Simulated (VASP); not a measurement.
# TiC (Cmcm) in VASP: notebook, part 2 of 2

VASP 6.6.1. The steps go on from the part before.

### 3 Single point, PBEsol (atoms displaced along a vibrational mode)

INCAR

```
SYSTEM = TiC
PREC     = Accurate       ! precision mode
ENCUT    = 520            ! plane-wave cutoff, eV
EDIFF    = 1E-7           ! SCF threshold, eV
ISMEAR   = 0              ! smearing method
SIGMA    = 0.15           ! smearing width, eV
LREAL    = .False.        ! projectors in reciprocal space
LASPH    = .True.         ! aspherical terms in the spheres
NELM     = 100            ! most SCF steps
ALGO     = Fast           ! electronic algorithm
ISIF     = 2              ! what is computed and relaxed
LWAVE    = .False.        ! write WAVECAR
LCHARG   = .False.        ! write CHGCAR
GGA      = PS             ! functional
NBANDS   = 24             ! bands
```

KPOINTS

```
regular mesh
0
Gamma
  20 20 14
  0 0 0
```

POSCAR

```
TiC
1.0
    0.0000000000     -2.1466854843     -2.1466854843
    0.0000000000      2.1466854843     -2.1466854843
    4.2933709686      0.0000000000      0.0000000000
Ti C
2 2
Direct
    0.5524063729      0.4475936271      0.5000000000
   -0.0524063729      0.0524063729      0.0000000000
    0.4871829737      0.5128170263      0.0000000000
    0.0128170263     -0.0128170263      0.5000000000
```

Potentials or basis: VASP PAW PBE potentials, release 64 (Ti_sv, C).

Started as:

```sh
cat potpaw_PBE.64/Ti_sv/POTCAR potpaw_PBE.64/C/POTCAR > POTCAR
mpirun -np 1 vasp_std > vasp.out
```

OUTCAR:

```text
SYSTEM = TiC
   PREC = Accurate
   ENCUT = 520
   EDIFF = 1E-7
   ISMEAR = 0
   LREAL = .False.
   LASPH = .True.
   NELM = 100
   ISIF = 2
   GGA = PS

 ion  position               nearest neighbor table
   1  0.552  0.448  0.500-   4 1.98   4 2.15   4 2.15   3 2.16   3 2.16   4 2.32   2 2.74   2 2.74

   2  0.948  0.052  0.000-   3 1.98   3 2.15   3 2.15   4 2.16   4 2.16   3 2.32   1 2.74   1 2.74

   3  0.487  0.513  0.000-   2 1.98   2 2.15   2 2.15   1 2.16   1 2.16   2 2.32
   4  0.013  0.987  0.500-   1 1.98   1 2.15   1 2.15   2 2.16   2 2.16   1 2.32

  LATTYP: Found a simple tetragonal cell.
 ALAT       =     3.0358717260
 C/A-ratio  =     1.4142135624

  Lattice vectors:

 A1 = (   0.0000000000,  -2.1466854843,  -2.1466854843)
 A2 = (   0.0000000000,   2.1466854843,  -2.1466854843)
 A3 = (   4.2933709686,   0.0000000000,   0.0000000000)

Analysis of symmetry for initial positions (statically):
=====================================================================
 Subroutine PRICEL returns:
 Original cell was already a primitive cell.

 Routine SETGRP: Setting up the symmetry group for a
 simple tetragonal supercell.

 Subroutine GETGRP returns: Found  8 space group operations
 (whereof  4 operations were pure point group operations)
 out of a pool of 16 trial point group operations.

The static configuration has the point symmetry C_2v.
 The point group associated with its full space group is D_2h.

Analysis of symmetry for dynamics (positions and initial velocities):
=====================================================================
 Subroutine PRICEL returns:
 Original cell was already a primitive cell.

 Routine SETGRP: Setting up the symmetry group for a
 simple tetragonal supercell.

 Subroutine GETGRP returns: Found  8 space group operations
 (whereof  4 operations were pure point group operations)
 out of a pool of 16 trial point group operations.

The dynamic configuration has the point symmetry C_2v.
 The point group associated with its full space group is D_2h.

 Subroutine INISYM returns: Found  8 space group operations
 (whereof  4 operations are pure point group operations),
 and found     1 'primitive' translations

----------------------------------------------------------------------------------------

                                     Primitive cell

  volume of cell :      39.5699

  direct lattice vectors                    reciprocal lattice vectors
     0.000000000 -2.146685484 -2.146685484     0.000000000 -0.232917213 -0.232917213
     0.000000000  2.146685484 -2.146685484     0.000000000  0.232917213 -0.232917213
     4.293370969  0.000000000  0.000000000     0.232917213  0.000000000  0.000000000

  length of vectors
     3.035871726  3.035871726  4.293370969     0.329394681  0.329394681  0.232917213

  position of ions in fractional coordinates (direct lattice)
     0.552406373  0.447593627  0.500000000
     0.947593627  0.052406373  0.000000000
     0.487182974  0.512817026  0.000000000
     0.012817026  0.987182974  0.500000000

  ion indices of the primitive-cell ions
   primitive index   ion index
                 1           1
                 2           2
                 3           3
                 4           4

----------------------------------------------------------------------------------------
[... 28 lines left out ...]
  0.050000  0.000000  0.000000      4.000000
  0.100000  0.000000  0.000000      4.000000
  0.150000  0.000000  0.000000      4.000000
  0.200000  0.000000  0.000000      4.000000
  0.250000  0.000000  0.000000      4.000000
[... 16 lines left out ...]
 -0.050000  0.300000  0.000000      4.000000
  0.350000  0.050000  0.000000      4.000000
 [... further k-points ...]
   k-points           NKPTS =    888   k-points in BZ     NKDIM =    888   number of bands    NBANDS=     24
   number of dos      NEDOS =    301   number of ions     NIONS =      4
   total plane-waves  NPLWV =  18432
   dimension x,y,z NGX =    24 NGY =   24 NGZ =   32
   dimension x,y,z NGXF=    48 NGYF=   48 NGZF=   64
   ions per type =               2   2
   NGX,Y,Z   is equivalent  to a cutoff of  13.14, 13.14, 12.39 a.u.
   NGXF,Y,Z  is equivalent  to a cutoff of  26.29, 26.29, 24.78 a.u.
 SYSTEM =  TiC
   PREC   = accura    normal or accurate (medium, high low for compatibility)
   ISTART =      0    job   : 0-new  1-cont  2-samecut
   ICHARG =      2    charge: 1-file 2-atom 10-const
   ISPIN  =      1    spin polarized calculation?
   LNONCOLLINEAR =      F non collinear calculations
   LSORBIT =      F    spin-orbit coupling
   LASPH  =      T    aspherical Exc in radial PAW
   ENCUT  =  520.0 eV  38.22 Ry    6.18 a.u.   5.64  5.64  7.98*2*pi/ulx,y,z
   NELM   =    100;   NELMIN=  2; NELMDL= -5     # of ELM steps
   EDIFF  = 0.1E-06   stopping-criterion for ELM
   LREAL  =      F    real-space projection
   EDIFFG = 0.1E-05   stopping-criterion for IOM
   NSW    =      0    number of steps for IOM
   IBRION =     -1    ionic relax: 0-MD 1-quasi-New 2-CG
   NFREE  =      0    steps in history (QN), initial steepest desc. (CG)
   ISIF   =      2    stress and relaxation
   ISYM   =      2    0-nonsym 1-usesym 2-fastsym
   POTIM  = 0.5000    time-step for ionic-motion
   TEBEG  =    0.0;   TEEND  =   0.0 temperature during run
   PSTRESS=    0.0 pullay stress
   NELECT =      32.0000    total number of electrons
   NUPDOWN=      -1.0000    fix difference up-down
   EMIN   =  10.00;   EMAX   =-10.00  energy-range for DOS
   EFERMI =   0.00;   METHOD = LEGACY
   ISMEAR =     0;   SIGMA  =   0.15  broadening in eV -4-tet -1-fermi 0-gaus
   EFERMI_NEDOS =   21; number of points for ismear=-14 and -15
   IALGO  =     68    algorithm
   IMIX   =      4    mixing-type and parameters
     AMIX     =   0.40;   BMIX     =  1.00
     AMIX_MAG =   1.60;   BMIX_MAG =  1.00
  volume/ion in A,a.u.               =       9.89        66.76
  Fermi-wavevector in a.u.,A,eV,Ry     =   1.525234  2.882274 31.651750  2.326338
  Thomas-Fermi vector in A             =   2.633432
   LORBIT       =      0    0 simple, 1 ext, 2 COOP (PROOUT), +10 PAW based schemes
   GGA     = PS    functional components
   LHFCALC =     F    Hartree Fock is set to
   AEXX    =    0.0000 exact exchange contribution
   IVDW    =     0    specifies the selected vdW correction
   LEPSILON=     F    determine dielectric tensor
   LRPA    =     F    only Hartree local field effects (RPA)
 non-spin polarized calculation
 RMM-DIIS sequential band-by-band and
 Gauss-broadening in eV      SIGMA  =   0.15
  energy-cutoff  :      520.00
  volume of cell :       39.57
 maximum number of plane-waves:      1088
   NGX = 11   NGY = 11   NGZ = 15

 number of electron      32.0000000 magnetization

 Free energy of the ion-electron system (eV)
  ---------------------------------------------------
  ext. energy  EPLUGINS =         0.00000000
  ---------------------------------------------------
  free energy    TOTEN  =       -38.79493650 eV

  energy without entropy =      -38.78817391  energy(sigma->0) =      -38.79155521

 E-fermi :   9.5713     XC(G=0): -12.9790

 val. band max:        9.5599772738   @ k =  -0.3500   0.4500   0.0714
 cond. band min:       9.5723985164   @ k =   0.1000   0.0000   0.0714
 fundamental gap:      0.0124212426
 Fermi energy:         9.5712518725

 k-point     1 :       0.0000    0.0000    0.0000
  band No.  band energies     occupation
      1     -46.6347      2.00000
      2     -46.4863      2.00000
      3     -23.3168      2.00000
      4     -22.9428      2.00000
      5     -22.8868      2.00000
      6     -22.7558      2.00000
[... 637 lines left out ...]
     23      14.9605      0.00000
     24      15.5002      0.00000

 [... further k-points ...]

------------------------ aborting loop because EDIFF is reached ----------------------------------------

  FORCE on cell =-STRESS in cart. coord.  units (eV):
  Direction    XX          YY          ZZ          XY          YZ          ZX
  --------------------------------------------------------------------------------------
  -------------------------------------------------------------------------------------
  Total        3.1196871      2.8749303     -0.7320332      0.0000000      0.0000000      0.0000000
  in kB      126.3154211    116.4052723    -29.6398577      0.0000000      0.0000000      0.0000000
  external PRESSURE =      71.0269452 kB  Pullay stress =       0.0000000 kB

 VOLUME and BASIS-vectors are now :
 -----------------------------------------------------------------------------
  energy-cutoff  :      520.00
  volume of cell :       39.57
      direct lattice vectors                 reciprocal lattice vectors
     0.000000000 -2.146685484 -2.146685484     0.000000000 -0.232917213 -0.232917213
     0.000000000  2.146685484 -2.146685484     0.000000000  0.232917213 -0.232917213
     4.293370969  0.000000000  0.000000000     0.232917213  0.000000000  0.000000000

 POSITION                                       TOTAL-FORCE (eV/Angst)
 -----------------------------------------------------------------------------------
      2.14669     -0.22500     -2.14669         0.000000      3.750312      0.000000
      0.00000     -1.92169     -2.14669         0.000000     -3.750312      0.000000
      0.00000      0.05503     -2.14669         0.000000      0.338729      0.000000
      2.14669      2.09166     -2.14669         0.000000     -0.338729      0.000000
 -----------------------------------------------------------------------------------
    total drift:                               -0.000000     -0.000000     -0.000000

  FREE ENERGIE OF THE ION-ELECTRON SYSTEM (eV)
  ---------------------------------------------------
  free  energy   TOTEN  =       -38.7949364964 eV

  energy  without entropy=      -38.7881739148  energy(sigma->0) =      -38.79155521
```

It took 60 min on 1 thread of Oxide Virtual Turin-like, shared host; peak memory 0.69 GiB.

What came out:

```yaml
Free_energy: -38.7949 eV
Pressure: 7.1 GPa
Largest_force: 3.750 eV/Å
Band_gap_on_the_k_mesh: zero (bands 16 and 17 overlap by 1.14 eV)
```

Forces on the atoms (eV/Å):
```
Ti   0.000  3.750  0.000
Ti   0.000 -3.750  0.000
C    0.000  0.339  0.000
C    0.000 -0.339  0.000
```

Stress tensor (GPa, compression positive):
```
12.63  0.00  0.00
 0.00 11.64  0.00
 0.00  0.00 -2.96
```

Levels at points of the mesh, in eV from the Fermi level:
```csv
k point,band 14,band 15,band 16,band 17,band 18,band 19
"(0.00, 0.00, 0.00)",-0.39,0.66,0.68,0.91,1.01,1.93
"(0.50, 0.00, 0.00)",-2.61,-2.13,-2.00,1.35,2.39,2.98
"(0.50, 0.50, 0.00)",-1.57,-0.89,-0.18,0.04,0.07,2.92
"(0.00, 0.00, 0.50)",-1.78,-0.44,-0.44,1.04,1.04,2.62
"(0.50, 0.00, 0.50)",-2.93,-2.75,-2.75,2.71,2.71,3.14
"(0.50, 0.50, 0.50)",-2.95,-2.76,-2.76,2.87,2.87,2.98
```

Caveat: the cell differs from its parent crystal (atoms displaced along a vibrational mode); the stress differs along the axes, from -3 to 13 GPa; the PAW data sets were made with another functional, which shifts forces and pressure a little.
